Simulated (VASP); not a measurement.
## SiC: single point with PBE+D3(BJ)

SiC, a slab with vacuum:

```
C Si
1.0
     3.17350    0.00000    0.00000
    -1.58675    2.74833    0.00000
     0.00000    0.00000   28.00000
C Si
1 1
Direct
  0.33333 0.66667 0.50668
  0.66667 0.33333 0.49332
```

```yaml
Program: VASP 6.6.1
Task: single point
Functional: PBE
Dispersion: D3(BJ)
Potentials_or_basis: VASP PAW PBE potentials, release 64 (C, Si)
Cutoff: 520 eV
k_mesh: 6 × 6 × 1
Occupations: gaussian, width 0.1 eV
Spin: no spin polarisation
Dipole_correction: yes
Further_INCAR_settings: ALGO = Normal; EDIFF = 1e-06; NBANDS = 11; NELMDL = -8
```

The largest force is 2.160 eV/Å, the band gap on the k mesh is 1.70 eV and the dispersion energy per atom is -0.118 eV.

Forces on the atoms (eV/Å):
```
C    0.000  0.000 -2.160
Si   0.000  0.000  2.160
```

Levels at points of the mesh, in eV from the valence-band top:
```tsv
k point	band 1	band 2	band 3	band 4	band 5	band 6	band 7	band 8
(0.00, 0.00, 0.00)	-13.21	-3.67	-1.00	-1.00	2.22	4.40	4.82	5.57
(0.50, 0.00, 0.00)	-10.47	-7.49	-2.51	-0.73	1.73	3.61	7.71	8.32
```

It took 29 s on 1 thread of Intel(R) Xeon(R) Platinum 8559C (Emerald Rapids) (shared host), peak memory 0.34 GiB.
